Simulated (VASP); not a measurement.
# SnSe2 in VASP: notebook, part 2 of 2

VASP 6.6.1. The steps go on from the part before.

## 3. Single point, PBEsol

The input, INCAR:

```
PREC = Accurate
ENCUT = 400
EDIFF = 1E-6
ISMEAR = -1
SIGMA = 0.02
LREAL = False
LASPH = True
NELM = 120
ALGO = Normal
ISIF = 2
LWAVE = False
LCHARG = False
GGA = PS
NBANDS = 20
GGA_COMPAT = False
NELMDL = -8
```

The input, KPOINTS:

```
regular mesh
0
Gamma
  10 10 1
```

The input, POSCAR:

```
SnSe2
1.0
    3.8110000000      0.0000000000      0.0000000000
   -1.9055000000      3.3004228138      0.0000000000
    0.0000000000      0.0000000000     18.0557280000
Sn Se
1 2
Direct
    0.0000000000      0.0000000000      0.5000000000
    0.6666666700      0.3333333300      0.4153806500
    0.3333333300      0.6666666700      0.5846193500
```

Potentials or basis: VASP PAW PBE potentials, release 64 (Sn_d, Se).

The run is started by

```sh
$ cat potpaw_PBE.64/Sn_d/POTCAR potpaw_PBE.64/Se/POTCAR > POTCAR
$ mpirun -np 1 vasp_std > vasp.out
```

OUTCAR:

```text
PREC = Accurate
   ENCUT = 400
   EDIFF = 1E-6
   ISMEAR = -1
   LREAL = False
   LASPH = True
   NELM = 120
   ISIF = 2
   GGA = PS
   NELMDL = -8

 ion  position               nearest neighbor table
   1  0.000  0.000  0.500-   2 2.68   3 2.68   3 2.68   2 2.68   2 2.68   3 2.68
   2  0.667  0.333  0.415-   1 2.68   1 2.68   1 2.68
   3  0.333  0.667  0.585-   1 2.68   1 2.68   1 2.68

  LATTYP: Found a hexagonal cell.
 ALAT       =     3.8110000000
 C/A-ratio  =     4.7377927053

  Lattice vectors:

 A1 = (   3.8110000000,   0.0000000000,   0.0000000000)
 A2 = (  -1.9055000000,   3.3004228138,   0.0000000000)
 A3 = (   0.0000000000,   0.0000000000,  18.0557280000)

Analysis of symmetry for initial positions (statically):
=====================================================================
 Subroutine PRICEL returns:
 Original cell was already a primitive cell.

 Routine SETGRP: Setting up the symmetry group for a
 hexagonal supercell.

 Subroutine GETGRP returns: Found 12 space group operations
 (whereof 12 operations were pure point group operations)
 out of a pool of 24 trial point group operations.

The static configuration has the point symmetry D_3d.

Analysis of symmetry for dynamics (positions and initial velocities):
=====================================================================
 Subroutine PRICEL returns:
 Original cell was already a primitive cell.

 Routine SETGRP: Setting up the symmetry group for a
 hexagonal supercell.

 Subroutine GETGRP returns: Found 12 space group operations
 (whereof 12 operations were pure point group operations)
 out of a pool of 24 trial point group operations.

The dynamic configuration has the point symmetry D_3d.

 Subroutine INISYM returns: Found 12 space group operations
 (whereof 12 operations are pure point group operations),
 and found     1 'primitive' translations

----------------------------------------------------------------------------------------

                                     Primitive cell

  volume of cell :     227.1033

  direct lattice vectors                    reciprocal lattice vectors
     3.811000000  0.000000000  0.000000000     0.262398321  0.151495741  0.000000000
    -1.905500000  3.300422814  0.000000000     0.000000000  0.302991482  0.000000000
     0.000000000  0.000000000 18.055728000     0.000000000  0.000000000  0.055384086

  length of vectors
     3.811000000  3.811000000 18.055728000     0.302991482  0.302991482  0.055384086

  position of ions in fractional coordinates (direct lattice)
     0.000000000  0.000000000  0.500000000
     0.666666670  0.333333330  0.415380650
     0.333333330  0.666666670  0.584619350

  ion indices of the primitive-cell ions
   primitive index   ion index
                 1           1
                 2           2
                 3           3

----------------------------------------------------------------------------------------

 KPOINTS: regular mesh

Automatic generation of k-mesh.
 Grid dimensions read from file:
 generate k-points for:   10   10    1

 Generating k-lattice:

  Cartesian coordinates                     Fractional coordinates (reciprocal lattice)
     0.026239832  0.015149574  0.000000000     0.100000000 -0.000000000  0.000000000
     0.000000000  0.030299148  0.000000000     0.000000000  0.100000000  0.000000000
     0.000000000  0.000000000  0.055384086     0.000000000  0.000000000  1.000000000

  Length of vectors
     0.030299148  0.030299148  0.055384086

  Shift w.r.t. Gamma in fractional coordinates (k-lattice)
     0.000000000  0.000000000  0.000000000

 Subroutine IBZKPT returns following result:
 ===========================================

 Found     14 irreducible k-points:

 Following reciprocal coordinates:
            Coordinates               Weight
  0.000000  0.000000  0.000000      1.000000
  0.100000  0.000000  0.000000      6.000000
  0.200000  0.000000  0.000000      6.000000
  0.300000 -0.000000  0.000000      6.000000
  0.400000  0.000000  0.000000      6.000000
  0.500000  0.000000  0.000000      3.000000
  0.100000  0.100000  0.000000      6.000000
  0.200000  0.100000  0.000000     12.000000
  0.300000  0.100000  0.000000     12.000000
  0.400000  0.100000  0.000000     12.000000
  0.200000  0.200000  0.000000      6.000000
  0.300000  0.200000  0.000000     12.000000
  0.400000  0.200000  0.000000      6.000000
  0.300000  0.300000  0.000000      6.000000
   k-points           NKPTS =     14   k-points in BZ     NKDIM =     14   number of bands    NBANDS=     20
   number of dos      NEDOS =    301   number of ions     NIONS =      3
   total plane-waves  NPLWV =  94080
   dimension x,y,z NGX =    28 NGY =   28 NGZ =  120
   dimension x,y,z NGXF=    56 NGYF=   56 NGZF=  240
   ions per type =               1   2
   NGX,Y,Z   is equivalent  to a cutoff of  12.21, 12.21, 11.05 a.u.
   NGXF,Y,Z  is equivalent  to a cutoff of  24.43, 24.43, 22.10 a.u.
 SYSTEM =  unknown system
   PREC   = accura    normal or accurate (medium, high low for compatibility)
   ISTART =      0    job   : 0-new  1-cont  2-samecut
   ICHARG =      2    charge: 1-file 2-atom 10-const
   ISPIN  =      1    spin polarized calculation?
   LNONCOLLINEAR =      F non collinear calculations
   LSORBIT =      F    spin-orbit coupling
   LASPH  =      T    aspherical Exc in radial PAW
   ENCUT  =  400.0 eV  29.40 Ry    5.42 a.u.   6.21  6.21 29.44*2*pi/ulx,y,z
   NELM   =    120;   NELMIN=  2; NELMDL= -8     # of ELM steps
   EDIFF  = 0.1E-05   stopping-criterion for ELM
   LREAL  =      F    real-space projection
   EDIFFG = 0.1E-04   stopping-criterion for IOM
   NSW    =      0    number of steps for IOM
   IBRION =     -1    ionic relax: 0-MD 1-quasi-New 2-CG
   NFREE  =      0    steps in history (QN), initial steepest desc. (CG)
   ISIF   =      2    stress and relaxation
   ISYM   =      2    0-nonsym 1-usesym 2-fastsym
   POTIM  = 0.5000    time-step for ionic-motion
   TEBEG  =    0.0;   TEEND  =   0.0 temperature during run
   PSTRESS=    0.0 pullay stress
   NELECT =      26.0000    total number of electrons
   NUPDOWN=      -1.0000    fix difference up-down
   EMIN   =  10.00;   EMAX   =-10.00  energy-range for DOS
   EFERMI =   0.00;   METHOD = LEGACY
   ISMEAR =    -1;   SIGMA  =   0.02  broadening in eV -4-tet -1-fermi 0-gaus
   EFERMI_NEDOS =   21; number of points for ismear=-14 and -15
   IALGO  =     38    algorithm
   IMIX   =      4    mixing-type and parameters
     AMIX     =   0.40;   BMIX     =  1.00
     AMIX_MAG =   1.60;   BMIX_MAG =  1.00
  volume/ion in A,a.u.               =      75.70       510.86
  Fermi-wavevector in a.u.,A,eV,Ry     =   0.794922  1.502186  8.597545  0.631902
  Thomas-Fermi vector in A             =   1.901150
   LORBIT       =      0    0 simple, 1 ext, 2 COOP (PROOUT), +10 PAW based schemes
   GGA     = PS    functional components
   LHFCALC =     F    Hartree Fock is set to
   AEXX    =    0.0000 exact exchange contribution
   IVDW    =     0    specifies the selected vdW correction
   LEPSILON=     F    determine dielectric tensor
   LRPA    =     F    only Hartree local field effects (RPA)
 non-spin polarized calculation
  energy-cutoff  :      400.00
  volume of cell :      227.10
 maximum number of plane-waves:      4146
 NGX is ok and might be reduce to    28

 number of electron      26.0000005 magnetization

 Free energy of the ion-electron system (eV)
  ---------------------------------------------------
  ext. energy  EPLUGINS =         0.00000000
  ---------------------------------------------------
  free energy    TOTEN  =       -12.89087921 eV

  energy without entropy =      -12.89087921  energy(sigma->0) =      -12.89087921

 E-fermi :  -2.2578     XC(G=0):  -3.7783

 val. band max:       -2.7309277056   @ k =   0.1000   0.0000   0.0000
 cond. band min:      -1.8186371135   @ k =   0.5000   0.0000   0.0000
 fundamental gap:      0.9122905921
 Fermi energy:        -2.2577635221

 k-point     1 :       0.0000    0.0000    0.0000
  band No.  band energies     occupation
      1     -23.7314      2.00000
      2     -23.7314      2.00000
      3     -23.6911      2.00000
      4     -23.6762      2.00000
      5     -23.6762      2.00000
      6     -16.4722      2.00000
[... 12 lines left out ...]
     19       3.1868      0.00000
[... 283 lines left out ...]
      4     -23.6695      2.00000
      5     -23.6555      2.00000
      6     -14.5465      2.00000
[... 12 lines left out ...]
     19       5.4676      0.00000
     20       5.9981      0.00000

------------------------ aborting loop because EDIFF is reached ----------------------------------------

  FORCE on cell =-STRESS in cart. coord.  units (eV):
  Direction    XX          YY          ZZ          XY          YZ          ZX
  --------------------------------------------------------------------------------------
  -------------------------------------------------------------------------------------
  Total        0.6779169      0.6779169      1.7743144      0.0000000      0.0000000      0.0000000
  in kB        4.7825942      4.7825942     12.5175010      0.0000000      0.0000000      0.0000000
  external PRESSURE =       7.3608965 kB  Pullay stress =       0.0000000 kB

 VOLUME and BASIS-vectors are now :
 -----------------------------------------------------------------------------
  energy-cutoff  :      400.00
  volume of cell :      227.10
      direct lattice vectors                 reciprocal lattice vectors
     3.811000000  0.000000000  0.000000000     0.262398321  0.151495741  0.000000000
    -1.905500000  3.300422814  0.000000000     0.000000000  0.302991482  0.000000000
     0.000000000  0.000000000 18.055728000     0.000000000  0.000000000  0.055384086

 POSITION                                       TOTAL-FORCE (eV/Angst)
 -----------------------------------------------------------------------------------
      0.00000      0.00000      9.02786         0.000000      0.000000      0.000000
      1.90550      1.10014      7.50000        -0.000000     -0.000000     -0.589898
     -0.00000      2.20028     10.55573         0.000000      0.000000      0.589898
 -----------------------------------------------------------------------------------
    total drift:                               -0.000000     -0.000000      0.000000

  FREE ENERGIE OF THE ION-ELECTRON SYSTEM (eV)
  ---------------------------------------------------
  free  energy   TOTEN  =       -12.8908792057 eV

  energy  without entropy=      -12.8908792057  energy(sigma->0) =      -12.89087921
```

stdout:

```text
POSCAR found type information on POSCAR SnSe
 POSCAR found :  2 types and       3 ions
 scaLAPACK will be used
 -----------------------------------------------------------------------------
|                                                                             |
|                                                                             |
|     You enforced a specific xc type in the INCAR file but a different       |
|     I HOPE YOU KNOW WHAT YOU ARE DOING!                                     |
|                                                                             |
 -----------------------------------------------------------------------------

 LDA part: xc-table for (Slater+PW92), standard interpolation
 POSCAR, INCAR and KPOINTS ok, starting setup
 FFT: planning ... GRIDC
 FFT: planning ... GRID_SOFT
 FFT: planning ... GRID
 WAVECAR not read
 entering main loop
```

It took 84 s on 1 thread of Intel Xeon 8481C, shared host; peak memory 0.28 GiB.

Results:

* Free energy: -12.8909 eV
* Largest force: 0.590 eV/Å
* Band gap on the k mesh: 0.91 eV (least direct gap 1.20 eV)

Forces on the atoms (eV/Å):
```
Sn   0.000  0.000  0.000
Se   0.000  0.000 -0.590
Se   0.000  0.000  0.590
```

Caveat: there is no dipole correction, which matters where the two faces differ; the PAW data sets were made with another functional, which shifts forces and pressure a little; spin-orbit coupling is left out, which moves the levels of the heavy elements.
